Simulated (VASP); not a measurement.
Al3InN4, 8 atoms in the cell. Symmetry: Cm, No. 8, monoclinic system. Conventional cell: a = 11.870 Å, b = 3.228 Å, c = 5.617 Å, α = 90.00°, β = 117.84°, γ = 90.00°. In (site symmetry m) has 4 N at 2.10 to 2.14 Å within 2.8 Å. Within 2.5 Å of Al (site symmetry m) lie 4 N at 1.87 to 1.99 Å. Al (site symmetry m) has 4 N at 1.92 to 1.99 Å within 2.6 Å. Within 2.5 Å of Al (site symmetry m) lie 4 N at 1.88 to 1.97 Å. N (site symmetry m) has 3 Al at 1.93 to 1.94 Å and 1 In at 2.14 Å within 2.6 Å. N (site symmetry m) has 4 Al at 1.97 to 1.99 Å within 2.6 Å. N (site symmetry m) has 3 Al at 1.92 Å and 1 In at 2.13 Å within 2.5 Å. N (site symmetry m) has 2 Al at 1.87 to 1.88 Å and 2 In at 2.10 Å within 2.5 Å. 

* Program: VASP 6.6.1
* Task: single point
* Functional: PBE
* Potentials or basis: VASP PAW PBE potentials, release 64 (In_d, Al, N)
* Cutoff: 600 eV
* k mesh: 10 × 6 × 10
* Occupations: gaussian, width 0.02 eV
* Spin: no spin polarisation
* Dipole correction: no
* Further INCAR settings: ALGO = Normal; EDIFF = 1e-06; NBANDS = 31

Potentials or basis: VASP PAW PBE potentials, release 64 (In_d, Al, N).

Launch:

```sh
$ cat potpaw_PBE.64/In_d/POTCAR potpaw_PBE.64/Al/POTCAR potpaw_PBE.64/N/POTCAR > POTCAR
$ mpirun -np 1 vasp_std > vasp.out
```

Hardware: 1 thread of Oxide Virtual Turin-like Processor, on a shared host.

Problem. Estimate the wall time of this run.

Solution. It took 15 min on 1 thread of Oxide Virtual Turin-like Processor, on a shared host, peak memory 0.61 GiB. Counts: scf iterations 14, k points 172.
